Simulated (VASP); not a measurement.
# TaN (Amm2) in VASP: single point with LDA

Aim: the single point of TaN with LDA.

Everything below comes from runs of VASP 6.6.1. Logs are shortened: lines on timing, memory, paths and dates and some standing lists are left out, and cuts for length are marked.

## 1. The cell of the first run

Symmetry: Amm2, No. 38, orthorhombic system. The conventional cell has a = 2.851 Å, b = 2.907 Å, c = 20.937 Å, α = 90.00°, β = 90.00°, γ = 90.00°. Within 3.0 Å of Ta (site symmetry mm2) lie 8 N at 2.20 to 2.91 Å and 7 Ta at 2.85 to 2.92 Å. Ta (site symmetry mm2) has 6 N at 2.20 Å and 7 Ta at 2.85 to 2.92 Å within 3.0 Å. Within 3.0 Å of Ta (site symmetry mm2) lie 6 N at 2.20 Å and 8 Ta at 2.85 to 2.91 Å. Within 3.0 Å of Ta (site symmetry mm2) lie 6 N at 2.20 Å and 8 Ta at 2.85 to 2.91 Å. Within 3.0 Å of N (site symmetry mm2) lie 6 Ta at 2.20 Å and 7 N at 2.85 to 2.92 Å. N (site symmetry mm2) has 8 Ta at 2.20 to 2.91 Å and 7 N at 2.85 to 2.92 Å within 3.0 Å. N (site symmetry mm2) has 6 Ta at 2.20 Å and 8 N at 2.85 to 2.91 Å within 3.0 Å. N (site symmetry mm2) has 6 Ta at 2.20 Å and 8 N at 2.85 to 2.91 Å within 3.0 Å.

## 2. Single point, LDA (the part above a cut slid along it)

File INCAR:

```
SYSTEM = TaN
ALGO = Fast
EDIFF = 1E-7
ENCUT = 520
GGA = CA
ISIF = 2
ISMEAR = 0
ISYM = 0
KPAR = 4
LASPH = .True.
LCHARG = .False.
LREAL = .False.
LWAVE = .False.
NBANDS = 42
NELM = 100
PREC = Accurate
SIGMA = 0.15
```

File KPOINTS:

```
k-points
0
Gamma
  15 15 5
  0 0 0
```

File POSCAR:

```
TaN
1.0
    1.4532781440     -2.5171515829      0.0000000000
    0.0000000000      0.0000000000     -2.8514389807
    9.7927180974      3.9757273743      0.0000000000
Ta N
4 4
Direct
    0.0591713299      0.5000000000      0.8816573402
   -0.0801572249      0.5000000000      0.1603144499
    0.2996189600      0.5000000000      0.4007620800
   -0.3206048550      0.5000000000      0.6412097101
   -0.4007540651      0.0000000000      0.8015081302
    0.4599173801      0.0000000000      0.0801652399
   -0.1603064350      0.0000000000      0.3206128700
    0.2194697500      0.0000000000      0.5610605001
```

Potentials or basis: VASP PAW LDA potentials, release 64 (Ta_pv, N).

Started as:

```sh
$ cat potpaw_LDA.64/Ta_pv/POTCAR potpaw_LDA.64/N/POTCAR > POTCAR
$ mpirun -np 4 vasp_std > vasp.out
```

OUTCAR:

```text
SYSTEM = TaN
   EDIFF = 1E-7
   ENCUT = 520
   GGA = CA
   ISIF = 2
   ISMEAR = 0
   ISYM = 0
   LASPH = .True.
   LREAL = .False.
   NELM = 100
   PREC = Accurate

 ion  position               nearest neighbor table
   1  0.059  0.500  0.882-   5 2.20   5 2.20   5 2.20   5 2.20   4 2.91   4 2.91   2 2.92
   2  0.920  0.500  0.160-   6 2.20   6 2.20   6 2.20   6 2.20   7 2.20   7 2.20   3 2.91   3 2.91
                             1 2.92
   3  0.300  0.500  0.401-   7 2.20   7 2.20   7 2.20   7 2.20   8 2.20   8 2.20   4 2.91   2 2.91
                             2 2.91   4 2.91
   4  0.679  0.500  0.641-   8 2.20   8 2.20   8 2.20   8 2.20   5 2.20   5 2.20   3 2.91   1 2.91
                             1 2.91   3 2.91
   5  0.599  0.000  0.802-   1 2.20   1 2.20   1 2.20   1 2.20   4 2.20   4 2.20
   6  0.460  0.000  0.080-   2 2.20   2 2.20   2 2.20   2 2.20
   7  0.840  0.000  0.321-   3 2.20   3 2.20   3 2.20   3 2.20   2 2.20   2 2.20
   8  0.219  0.000  0.561-   4 2.20   4 2.20   4 2.20   4 2.20   3 2.20   3 2.20

IMPORTANT INFORMATION: All symmetrisations will be switched off!
NOSYMM: (Re-)initialisation of all symmetry stuff for point group C_1.

----------------------------------------------------------------------------------------

                                     Primitive cell

  volume of cell :      86.7624

  direct lattice vectors                    reciprocal lattice vectors
     1.453278144 -2.517151583  0.000000000     0.130661906 -0.321836759  0.000000000
     0.000000000  0.000000000 -2.851438981     0.000000000  0.000000000 -0.350700123
     9.792718097  3.975727374  0.000000000     0.082725950  0.047761849  0.000000000

  length of vectors
     2.906556288  2.851438981 10.568998812     0.347349152  0.350700123  0.095523699

  position of ions in fractional coordinates (direct lattice)
     0.059171330  0.500000000  0.881657340
     0.919842775  0.500000000  0.160314450
     0.299618960  0.500000000  0.400762080
     0.679395145  0.500000000  0.641209710
     0.599245935  0.000000000  0.801508130
     0.459917380  0.000000000  0.080165240
     0.839693565  0.000000000  0.320612870
     0.219469750  0.000000000  0.561060500

  ion indices of the primitive-cell ions
   primitive index   ion index
                 1           1
                 2           2
                 3           3
                 4           4
                 5           5
                 6           6
                 7           7
                 8           8

----------------------------------------------------------------------------------------

 KPOINTS: k-points

[... 98 lines left out ...]
   TEBEG  =    0.0;   TEEND  =   0.0 temperature during run
   PSTRESS=    0.0 pullay stress
   NELECT =      64.0000    total number of electrons
   NUPDOWN=      -1.0000    fix difference up-down
   EMIN   =  10.00;   EMAX   =-10.00  energy-range for DOS
   EFERMI =   0.00;   METHOD = LEGACY
   ISMEAR =     0;   SIGMA  =   0.15  broadening in eV -4-tet -1-fermi 0-gaus
   EFERMI_NEDOS =   21; number of points for ismear=-14 and -15
   IALGO  =     68    algorithm
   IMIX   =      4    mixing-type and parameters
     AMIX     =   0.40;   BMIX     =  1.00
     AMIX_MAG =   1.60;   BMIX_MAG =  1.00
  volume/ion in A,a.u.               =      10.85        73.19
  Fermi-wavevector in a.u.,A,eV,Ry     =   1.479191  2.795266 29.769630  2.188006
  Thomas-Fermi vector in A             =   2.593379
   LORBIT       =      0    0 simple, 1 ext, 2 COOP (PROOUT), +10 PAW based schemes
   GGA     = CA    functional components
   LHFCALC =     F    Hartree Fock is set to
   AEXX    =    0.0000 exact exchange contribution
   IVDW    =     0    specifies the selected vdW correction
   LEPSILON=     F    determine dielectric tensor
   LRPA    =     F    only Hartree local field effects (RPA)
 non-spin polarized calculation
 RMM-DIIS sequential band-by-band and
 Gauss-broadening in eV      SIGMA  =   0.15
  energy-cutoff  :      520.00
  volume of cell :       86.76
 maximum number of plane-waves:      2364
 NGX is ok and might be reduce to    24

 number of electron      63.9999995 magnetization

 Free energy of the ion-electron system (eV)
  ---------------------------------------------------
  ext. energy  EPLUGINS =         0.00000000
  ---------------------------------------------------
  free energy    TOTEN  =       -96.28731909 eV

  energy without entropy =      -96.26817586  energy(sigma->0) =      -96.27774747

 E-fermi :   8.3325     XC(G=0): -13.5258

 val. band max:        8.3216660121   @ k =  -0.2000   0.3333   0.4000
 cond. band min:       8.3360867823   @ k =  -0.2667   0.4667   0.4000
 fundamental gap:      0.0144207701
 Fermi energy:         8.3324781000

 k-point     1 :       0.0000    0.0000    0.0000
  band No.  band energies     occupation
      1     -27.4223      2.00000
      2     -26.9099      2.00000
      3     -26.8316      2.00000
      4     -26.6416      2.00000
      5     -26.6389      2.00000
      6     -26.5270      2.00000
[... 1069 lines left out ...]
     41      11.5695      0.00000
     42      12.0992      0.00000

 [... further k-points ...]

------------------------ aborting loop because EDIFF is reached ----------------------------------------

  FORCE on cell =-STRESS in cart. coord.  units (eV):
  Direction    XX          YY          ZZ          XY          YZ          ZX
  --------------------------------------------------------------------------------------
  -------------------------------------------------------------------------------------
  Total       -1.4958084     -3.3854963     -3.1151700      1.6396321      0.0000007     -0.0000059
  in kB      -27.6219832    -62.5174483    -57.5255319     30.2778695      0.0000125     -0.0001081
  external PRESSURE =     -49.2216545 kB  Pullay stress =       0.0000000 kB

 VOLUME and BASIS-vectors are now :
 -----------------------------------------------------------------------------
  energy-cutoff  :      520.00
  volume of cell :       86.76
      direct lattice vectors                 reciprocal lattice vectors
     1.453278144 -2.517151583  0.000000000     0.130661906 -0.321836759  0.000000000
     0.000000000  0.000000000 -2.851438981     0.000000000  0.000000000 -0.350700123
     9.792718097  3.975727374  0.000000000     0.082725950  0.047761849  0.000000000

 POSITION                                       TOTAL-FORCE (eV/Angst)
 -----------------------------------------------------------------------------------
      8.71981      3.35629     -1.42572         0.465339      0.268517      0.000000
      2.90670     -1.67802     -1.42572        -0.665488     -0.384154     -0.000000
      4.35998      0.83913     -1.42572        -0.106742     -0.061660     -0.000000
      7.26654      0.83913     -1.42572         0.227040      0.131068     -0.000001
      8.71981      1.67818      0.00000        -0.169125     -0.097639      0.000000
      1.45342     -0.83897      0.00000         0.231278      0.133790     -0.000000
      4.35998     -0.83897      0.00000         0.004564      0.002533      0.000001
      5.81326      1.67818      0.00000         0.013134      0.007544      0.000000
 -----------------------------------------------------------------------------------
    total drift:                                0.000138      0.000067     -0.000000

  FREE ENERGIE OF THE ION-ELECTRON SYSTEM (eV)
  ---------------------------------------------------
  free  energy   TOTEN  =       -96.2873190880 eV

  energy  without entropy=      -96.2681758581  energy(sigma->0) =      -96.27774747
```

OSZICAR:

```text
N       E                     dE             d eps       ncg     rms          rms(c)
DAV:   1     0.619602430183E+03    0.61960E+03   -0.35006E+04 47316   0.162E+03
DAV:   2    -0.607366569339E+02   -0.68034E+03   -0.64962E+03 52614   0.474E+02
DAV:   3    -0.105617153960E+03   -0.44880E+02   -0.43866E+02 57086   0.113E+02
DAV:   4    -0.106703626584E+03   -0.10865E+01   -0.10748E+01 60136   0.165E+01
DAV:   5    -0.106728763650E+03   -0.25137E-01   -0.25091E-01 59798   0.200E+00    0.473E+01
RMM:   6    -0.963677792983E+02    0.10361E+02   -0.46223E+01 61560   0.245E+01    0.222E+01
RMM:   7    -0.963875618443E+02   -0.19783E-01   -0.71147E+00 64014   0.946E+00    0.936E+00
RMM:   8    -0.963498878761E+02    0.37674E-01   -0.13401E+00 62673   0.415E+00    0.169E+00
RMM:   9    -0.962863358286E+02    0.63552E-01   -0.30251E-01 63796   0.195E+00    0.450E-01
RMM:  10    -0.962880265988E+02   -0.16908E-02   -0.60159E-02 67417   0.768E-01    0.334E-01
RMM:  11    -0.962873510067E+02    0.67559E-03   -0.78414E-03 63369   0.369E-01    0.181E-01
RMM:  12    -0.962873091971E+02    0.41810E-04   -0.20269E-03 62643   0.203E-01    0.621E-02
RMM:  13    -0.962873191828E+02   -0.99858E-05   -0.62248E-04 66436   0.101E-01    0.428E-02
RMM:  14    -0.962873195171E+02   -0.33428E-06   -0.11657E-04 67131   0.438E-02    0.161E-02
RMM:  15    -0.962873192953E+02    0.22181E-06   -0.33995E-05 65726   0.224E-02    0.565E-03
RMM:  16    -0.962873189923E+02    0.30297E-06   -0.85447E-06 63282   0.119E-02    0.207E-03
RMM:  17    -0.962873191131E+02   -0.12078E-06   -0.17403E-06 57557   0.522E-03    0.128E-03
RMM:  18    -0.962873190880E+02    0.25109E-07   -0.39377E-07 47679   0.230E-03
   1 F= -.96287319E+02 E0= -.96277747E+02  d E =-.191432E-01
```

stdout:

```text
POSCAR found type information on POSCAR TaN
 POSCAR found :  2 types and       8 ions
 scaLAPACK will be used
 LDA part: xc-table for (Slater(with rela. corr.)+CA(PZ))
 , standard interpolation
 -----------------------------------------------------------------------------
|                                                                             |
|           W    W    AA    RRRRR   N    N  II  N    N   GGGG   !!!           |
|           W    W   A  A   R    R  NN   N  II  NN   N  G    G  !!!           |
|           W    W  A    A  R    R  N N  N  II  N N  N  G       !!!           |
|           W WW W  AAAAAA  RRRRR   N  N N  II  N  N N  G  GGG   !            |
|           WW  WW  A    A  R   R   N   NN  II  N   NN  G    G                |
|           W    W  A    A  R    R  N    N  II  N    N   GGGG   !!!           |
|                                                                             |
|     Your reciprocal lattice and k-lattice belong to different lattice       |
|     classes:                                                                |
|                                                                             |
|        The reciprocal lattice is base centered orthorhombic,                |
|        whereas your k-lattice is simple monoclinic.                         |
|                                                                             |
|     Results are often still useful ...                                      |
|                                                                             |
 -----------------------------------------------------------------------------

 POSCAR, INCAR and KPOINTS ok, starting setup
 FFT: planning ... GRIDC
 FFT: planning ... GRID_SOFT
 FFT: planning ... GRID
 WAVECAR not read
 entering main loop
```

Wall time 22 min (4 MPI ranks of Oxide Virtual Turin-like, shared host); peak memory 1.3 GiB.

Results:

* Free energy: -96.2873 eV
* Pressure: -4.9 GPa
* Largest force: 0.768 eV/Å
* Band gap on the k mesh: zero (bands 32 and 33 overlap by 1.45 eV)

Forces in eV/Å, atoms in the order of the input:
```
Ta   0.465  0.269  0.000
Ta  -0.665 -0.384  0.000
Ta  -0.107 -0.062  0.000
Ta   0.227  0.131  0.000
N   -0.169 -0.098  0.000
N    0.231  0.134  0.000
N    0.005  0.003  0.000
N    0.013  0.008  0.000
```

Caveat: the cell differs from its parent crystal (the part above a cut slid along it); the cell stands under tension; spin-orbit coupling is left out, which moves the levels of the heavy elements.
